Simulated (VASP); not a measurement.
# CdS (F-43m) in VASP: settings compared

CdS is run at these levels: PBE, PBE+D3(BJ); tasks: single point.

All numbers are computed with VASP 6.6.1; they aren't measurements. Logs are shortened: lines on timing, memory, paths and dates and some standing lists are left out, and cuts for length are marked.

**1. The cell of the first run**

Symmetry: F-43m, No. 216, cubic system. Conventional cell: a = 5.886 Å, b = 5.886 Å, c = 5.886 Å, α = 90.00°, β = 90.00°, γ = 90.00°. Within 3.4 Å of Cd (site symmetry -43m) lie 4 S at 2.55 Å. Within 3.4 Å of S (site symmetry -43m) lie 4 Cd at 2.55 Å.

**2. Single point, PBE**

INCAR

```
SYSTEM = CdS
PREC     = Accurate       ! precision mode
ENCUT    = 500            ! plane-wave cutoff, eV
EDIFF    = 1E-6           ! SCF threshold, eV
ISMEAR   = 1              ! smearing method
SIGMA    = 0.148          ! smearing width, eV
LREAL    = .FALSE.        ! projectors in reciprocal space
LASPH    = .TRUE.         ! aspherical terms in the spheres
NELM     = 120            ! most SCF steps
ALGO     = Normal         ! electronic algorithm
ISIF     = 2              ! what is computed and relaxed
LWAVE    = .FALSE.        ! write WAVECAR
LCHARG   = .FALSE.        ! write CHGCAR
GGA      = PE             ! functional
NBANDS   = 16             ! bands
GGA_COMPAT= .FALSE.
```

KPOINTS

```
regular mesh
0
G
  4 4 4
  0 0 0
```

POSCAR

```
CdS
1.0
    0.0000000000      2.9429534649      2.9429534649
    2.9429534649      0.0000000000      2.9429534649
    2.9429534649      2.9429534649      0.0000000000
Cd S
1 1
Direct
    0.0000000000      0.0000000000      0.0000000000
    0.2500000000      0.2500000000      0.2500000000
```

Potentials or basis: VASP PAW PBE potentials, release 64 (Cd, S).

Command:

```
cat potpaw_PBE.64/Cd/POTCAR potpaw_PBE.64/S/POTCAR > POTCAR
mpirun -np 1 vasp_std > vasp.out
```

OUTCAR:

```text
SYSTEM = CdS
   PREC = Accurate
   ENCUT = 500
   EDIFF = 1E-6
   ISMEAR = 1
   LREAL = .FALSE.
   LASPH = .TRUE.
   NELM = 120
   ISIF = 2
   GGA = PE

 ion  position               nearest neighbor table
   1  0.000  0.000  0.000-   2 2.55   2 2.55   2 2.55   2 2.55
   2  0.250  0.250  0.250-   1 2.55   1 2.55   1 2.55   1 2.55

  LATTYP: Found a face centered cubic cell.
 ALAT       =     5.8859069298

  Lattice vectors:

 A1 = (   0.0000000000,   2.9429534649,   2.9429534649)
 A2 = (   2.9429534649,   0.0000000000,   2.9429534649)
 A3 = (   2.9429534649,   2.9429534649,   0.0000000000)

Analysis of symmetry for initial positions (statically):
=====================================================================
 Subroutine PRICEL returns:
 Original cell was already a primitive cell.

 Routine SETGRP: Setting up the symmetry group for a
 face centered cubic supercell.

 Subroutine GETGRP returns: Found 24 space group operations
 (whereof 24 operations were pure point group operations)
 out of a pool of 48 trial point group operations.

The static configuration has the point symmetry T_d .

Analysis of symmetry for dynamics (positions and initial velocities):
=====================================================================
 Subroutine PRICEL returns:
 Original cell was already a primitive cell.

 Routine SETGRP: Setting up the symmetry group for a
 face centered cubic supercell.

 Subroutine GETGRP returns: Found 24 space group operations
 (whereof 24 operations were pure point group operations)
 out of a pool of 48 trial point group operations.

The dynamic configuration has the point symmetry T_d .

 Subroutine INISYM returns: Found 24 space group operations
 (whereof 24 operations are pure point group operations),
 and found     1 'primitive' translations

----------------------------------------------------------------------------------------

                                     Primitive cell

  volume of cell :      50.9777

  direct lattice vectors                    reciprocal lattice vectors
     0.000000000  2.942953465  2.942953465    -0.169897352  0.169897352  0.169897352
     2.942953465  0.000000000  2.942953465     0.169897352 -0.169897352  0.169897352
     2.942953465  2.942953465  0.000000000     0.169897352  0.169897352 -0.169897352

  length of vectors
     4.161964703  4.161964703  4.161964703     0.294270845  0.294270845  0.294270845

  position of ions in fractional coordinates (direct lattice)
     0.000000000  0.000000000  0.000000000
[... 60 lines left out ...]
   NELM   =    120;   NELMIN=  2; NELMDL= -5     # of ELM steps
   EDIFF  = 0.1E-05   stopping-criterion for ELM
   LREAL  =      F    real-space projection
   EDIFFG = 0.1E-04   stopping-criterion for IOM
   NSW    =      0    number of steps for IOM
   IBRION =     -1    ionic relax: 0-MD 1-quasi-New 2-CG
   NFREE  =      0    steps in history (QN), initial steepest desc. (CG)
   ISIF   =      2    stress and relaxation
   ISYM   =      2    0-nonsym 1-usesym 2-fastsym
   POTIM  = 0.5000    time-step for ionic-motion
   TEBEG  =    0.0;   TEEND  =   0.0 temperature during run
   PSTRESS=    0.0 pullay stress
   NELECT =      18.0000    total number of electrons
   NUPDOWN=      -1.0000    fix difference up-down
   EMIN   =  10.00;   EMAX   =-10.00  energy-range for DOS
   EFERMI =   0.00;   METHOD = LEGACY
   ISMEAR =     1;   SIGMA  =   0.15  broadening in eV -4-tet -1-fermi 0-gaus
   EFERMI_NEDOS =   21; number of points for ismear=-14 and -15
   IALGO  =     38    algorithm
   IMIX   =      4    mixing-type and parameters
     AMIX     =   0.40;   BMIX     =  1.00
     AMIX_MAG =   1.60;   BMIX_MAG =  1.00
  volume/ion in A,a.u.               =      25.49       172.01
  Fermi-wavevector in a.u.,A,eV,Ry     =   1.157104  2.186609 18.216690  1.338889
  Thomas-Fermi vector in A             =   2.293718
   LORBIT       =      0    0 simple, 1 ext, 2 COOP (PROOUT), +10 PAW based schemes
   GGA     = PE    functional components
   LHFCALC =     F    Hartree Fock is set to
   AEXX    =    0.0000 exact exchange contribution
   IVDW    =     0    specifies the selected vdW correction
   LEPSILON=     F    determine dielectric tensor
   LRPA    =     F    only Hartree local field effects (RPA)
 non-spin polarized calculation
 Methfessel and Paxton  Order N= 1 SIGMA  =   0.15
  energy-cutoff  :      500.00
  volume of cell :       50.98
 maximum number of plane-waves:      1308
   NGX = 15   NGY = 15   NGZ = 15

 number of electron      17.9999991 magnetization

 Free energy of the ion-electron system (eV)
  ---------------------------------------------------
  ext. energy  EPLUGINS =         0.00000000
  ---------------------------------------------------
  free energy    TOTEN  =        -6.10866813 eV

  energy without entropy =       -6.10907213  energy(sigma->0) =       -6.10880280

 E-fermi :   1.2334     XC(G=0):  -9.0143

 val. band max:        1.1087869380   @ k =   0.0000   0.0000   0.0000
 cond. band min:       2.1869643559   @ k =   0.0000   0.0000   0.0000
 fundamental gap:      1.0781774180
 Fermi energy:         1.2333535753

 k-point     1 :       0.0000    0.0000    0.0000
  band No.  band energies     occupation
      1     -11.0959      2.00000
      2      -6.5467      2.00000
      3      -6.5467      2.00000
      4      -6.5467      2.00000
      5      -6.1055      2.00000
      6      -6.1055      2.00000
[... 129 lines left out ...]
      3      -6.3147      2.00000
      4      -6.1413      2.00000
      5      -6.0969      2.00000
      6      -5.5151      2.00000
[... 8 lines left out ...]
     15      14.2178      0.00000
     16      14.3396      0.00000

------------------------ aborting loop because EDIFF is reached ----------------------------------------

  FORCE on cell =-STRESS in cart. coord.  units (eV):
  Direction    XX          YY          ZZ          XY          YZ          ZX
  --------------------------------------------------------------------------------------
  -------------------------------------------------------------------------------------
  Total        0.5139426      0.5139426      0.5139426     -0.0000000      0.0000000     -0.0000000
  in kB       16.1526958     16.1526958     16.1526958     -0.0000000      0.0000000     -0.0000000
  external PRESSURE =      16.1526958 kB  Pullay stress =       0.0000000 kB

 VOLUME and BASIS-vectors are now :
 -----------------------------------------------------------------------------
  energy-cutoff  :      500.00
  volume of cell :       50.98
      direct lattice vectors                 reciprocal lattice vectors
     0.000000000  2.942953465  2.942953465    -0.169897352  0.169897352  0.169897352
     2.942953465  0.000000000  2.942953465     0.169897352 -0.169897352  0.169897352
     2.942953465  2.942953465  0.000000000     0.169897352  0.169897352 -0.169897352

 POSITION                                       TOTAL-FORCE (eV/Angst)
 -----------------------------------------------------------------------------------
      0.00000      0.00000      0.00000         0.000000      0.000000      0.000000
      1.47148      1.47148      1.47148        -0.000000     -0.000000     -0.000000
 -----------------------------------------------------------------------------------
    total drift:                                0.000000      0.000000     -0.000000

  FREE ENERGIE OF THE ION-ELECTRON SYSTEM (eV)
  ---------------------------------------------------
  free  energy   TOTEN  =        -6.1086681320 eV

  energy  without entropy=       -6.1090721288  energy(sigma->0) =       -6.10880280
```

It took 9 s on 1 thread of Intel Xeon Platinum 8259CL at 2.50GHz (Skylake/Cascade Lake), shared host; peak memory 0.16 GiB.

Results:

| Item | Value |
| --- | --- |
| Free energy | -6.1087 eV |
| Pressure | 1.6 GPa |
| Band gap on the k mesh | 1.08 eV |

Levels at points of the mesh, in eV from the valence-band top:
| k point | band 5 | band 6 | band 7 | band 8 | band 9 | band 10 | band 11 | band 12 | band 13 | band 14 |
| --- | --- | --- | --- | --- | --- | --- | --- | --- | --- | --- |
| (0.00, 0.00, 0.00) | -7.21 | -7.21 | 0.00 | 0.00 | 0.00 | 1.08 | 6.53 | 6.53 | 6.53 | 11.28 |
| (0.50, 0.00, 0.00) | -7.18 | -6.86 | -4.25 | -0.71 | -0.71 | 2.96 | 6.99 | 6.99 | 7.39 | 10.99 |
| (0.50, 0.50, 0.00) | -7.13 | -6.79 | -3.84 | -1.79 | -1.79 | 3.58 | 4.30 | 9.12 | 10.61 | 10.61 |

Caveat: the k points lie up to 0.46 Å⁻¹ apart.

**3. Single point, PBE**

Changes to INCAR since step 2:

```diff
@@ -4,4 +4,4 @@
 EDIFF    = 1E-6           ! SCF threshold, eV
-ISMEAR   = 1              ! smearing method
-SIGMA    = 0.148          ! smearing width, eV
+ISMEAR   = -5             ! smearing method
+SIGMA    = 0.1            ! smearing width, eV
 LREAL    = .FALSE.        ! projectors in reciprocal space
```

KPOINTS

```
Automatic mesh
0
G
  4 4 4
  0 0 0
```

POSCAR is that of step 2.

Potentials or basis: VASP PAW PBE potentials, release 64 (Cd, S).

Command:

```
cat potpaw_PBE.64/Cd/POTCAR potpaw_PBE.64/S/POTCAR > POTCAR
mpirun -np 1 vasp_std > vasp.out
```

Wall time 9.2 s (1 thread of Intel Xeon Platinum 8259CL at 2.50GHz (Skylake/Cascade Lake), shared host); peak memory 0.16 GiB.

Results (log left out):

- Free energy: -6.1091 eV
- Pressure: 1.6 GPa
- Band gap on the k mesh: 1.08 eV

Levels at points of the mesh, in eV from the valence-band top:
| k point | band 5 | band 6 | band 7 | band 8 | band 9 | band 10 | band 11 | band 12 | band 13 | band 14 |
| --- | --- | --- | --- | --- | --- | --- | --- | --- | --- | --- |
| (0.00, 0.00, 0.00) | -7.21 | -7.21 | 0.00 | 0.00 | 0.00 | 1.08 | 6.53 | 6.53 | 6.53 | 11.28 |
| (0.50, 0.00, 0.00) | -7.18 | -6.86 | -4.25 | -0.71 | -0.71 | 2.96 | 6.99 | 6.99 | 7.39 | 10.99 |
| (0.50, 0.50, 0.00) | -7.13 | -6.79 | -3.84 | -1.79 | -1.79 | 3.58 | 4.30 | 9.12 | 10.61 | 10.61 |

Caveat: the k points lie up to 0.46 Å⁻¹ apart.

**4. Single point, PBE**

INCAR

```
SYSTEM = CdS
PREC = Accurate
ENCUT = 500
EDIFF = 1E-6
ISMEAR = 0
SIGMA = 0.1
LREAL = .False.
LASPH = .True.
NELM = 120
ALGO = Normal
ISIF = 2
LWAVE = .False.
LCHARG = .False.
GGA = PE
NBANDS = 16
GGA_COMPAT = .False.
```

KPOINTS

```
Automatic mesh
0
Gamma
  4 4 4
  0 0 0
```

POSCAR

```
CdS
1.0
    0.0000000000      2.9429534649      2.9429534649
    2.9429534649      0.0000000000      2.9429534649
    2.9429534649      2.9429534649      0.0000000000
Cd S
1 1
Direct
    0.4270000000      0.8620000000      0.3120000000
    0.6770000000      1.1120000000      0.5620000000
```

Command:

```
cat potpaw_PBE.64/Cd/POTCAR potpaw_PBE.64/S/POTCAR > POTCAR
mpirun -np 1 vasp_std > vasp.out
```

Wall time 9 s (1 thread of Intel Xeon Platinum 8259CL at 2.50GHz (Skylake/Cascade Lake), shared host); peak memory 0.16 GiB.

It converged, with:

- Free energy: -6.1091 eV
- Pressure: 1.6 GPa
- Band gap on the k mesh: 1.08 eV

Levels at points of the mesh, in eV from the valence-band top:
```
           k point  band 7  band 8  band 9  band 10  band 11  band 12
(0.00, 0.00, 0.00)    0.00    0.00    0.00     1.08     6.53     6.53
(0.50, 0.00, 0.00)   -4.25   -0.71   -0.71     2.96     6.99     6.99
(0.50, 0.50, 0.00)   -3.84   -1.79   -1.79     3.58     4.30     9.12
```

Caveat: the k points lie up to 0.46 Å⁻¹ apart.

**5. Single point, PBE+D3(BJ)**

INCAR

```
  PREC = Accurate
  ENCUT = 500
  EDIFF = 1E-6
  ISMEAR = 0
  SIGMA = 0.1
  LREAL = False
  LASPH = True
  NELM = 120
  ALGO = Normal
  ISIF = 2
  LWAVE = False
  LCHARG = False
  GGA = PE
  IVDW = 12
  ISYM = 0
  NBANDS = 16
  GGA_COMPAT = False
```

KPOINTS

```
Automatic mesh
0
Gamma
  2 3 3
```

POSCAR

```
CdS
1.0
    0.0000000000      2.9429534649      2.9429534649
    2.9429534649      0.0000000000      2.9429534649
    2.9429534649      2.9429534649      0.0000000000
Cd S
1 1
Direct
    0.0000000000      0.0000000000      0.0000000000
    0.2500000000      0.2500000000      0.2500000000
```

Command:

```
cat potpaw_PBE.64/Cd/POTCAR potpaw_PBE.64/S/POTCAR > POTCAR
mpirun -np 1 vasp_std > vasp.out
```

It took 10 s on 1 thread of Intel Xeon Platinum 8259CL at 2.50GHz (Skylake/Cascade Lake), shared host; peak memory 0.17 GiB.

The run converged, but its numbers aren't listed here, since they failed a check.

Caveat: the k points lie up to 0.78 Å⁻¹ apart.

**6. The runs side by side**

| smearing | gap on the mesh (eV) | pressure (GPa) |
| --- | --- | --- |
| methfessel-paxton 0.148 eV | 1.08 | 1.6 |
| tetrahedron | 1.08 | 1.6 |
| gaussian 0.1 eV | 1.08 | 1.6 |

Alike in all rows: task single point; level PBE; potentials or basis VASP PAW PBE potentials, release 64 (Cd, S); no spin polarisation; cell as given; k mesh 4 × 4 × 4; cutoff (eV) 500.

Caveats: all runs use coarse meshes.

Total energies depend on the potentials used, so only differences within one code and one set of settings carry meaning.
